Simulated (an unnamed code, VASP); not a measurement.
# One calculation of P, two programs

```xyz
4
Lattice="3.2837 0.0000 0.0000 0.0000 34.8570 0.0000 0.0000 0.0000 4.6321" Properties=species:S:1:pos:R:3 pbc="T T T"
P    -0.0560   33.8204    2.7928
P     0.0000    1.0366    1.8892
P     1.6419    1.0366    0.4268
P     1.6419   33.8204    4.2052
```

Alike in both runs: task single point; functional LDA; k mesh 8 × 1 × 6; occupations gaussian, width 0.05 eV; no spin polarisation.

|  | VASP | unnamed code |
| --- | --- | --- |
| version | VASP 6.6.1 | unnamed code |
| potentials or method | VASP PAW LDA potentials, release 64 (P) | scalar-relativistic, plane waves, PAW |
| plane-wave cutoff (eV) | 520 | 420 |
| valence electrons in the cell | 20 | 20 |

The unnamed code gave:

```
gap on the k mesh at the Fermi level (eV) : 0.76
least direct gap on the mesh (eV)         : 0.76
rms of the force components (eV/Å)        : 0.454
```

Q: What did VASP give for the same quantities?

A: gap on the k mesh at the Fermi level (eV): 0.77; least direct gap on the mesh (eV): 0.77; rms of the force components (eV/Å): 0.441.

LDA's correlation is that of Perdew and Zunger in VASP and of Perdew and Wang (1992) in the unnamed code. Atom by atom the forces differ by 0.026 eV/Å (rms over components).

Run times:

|  | VASP | unnamed code |
| --- | --- | --- |
| wall time | not given | 8.4 s |
| run on | 1 core | 2 threads |
| processor | AMD EPYC 9R45 (Zen 5) | Arm Neoverse V2 |
| launch command | `mpirun -np 1 vasp_std > vasp.out` | `dft run input.yaml --threads 2 --pin off --max-ram 5120MiB --backend cpu --events-out ev --progress --plain --runs-dir out` |

Each run was timed once on a shared host, so it is rough. A time includes anything else that the run computed. The unnamed code was a development build.
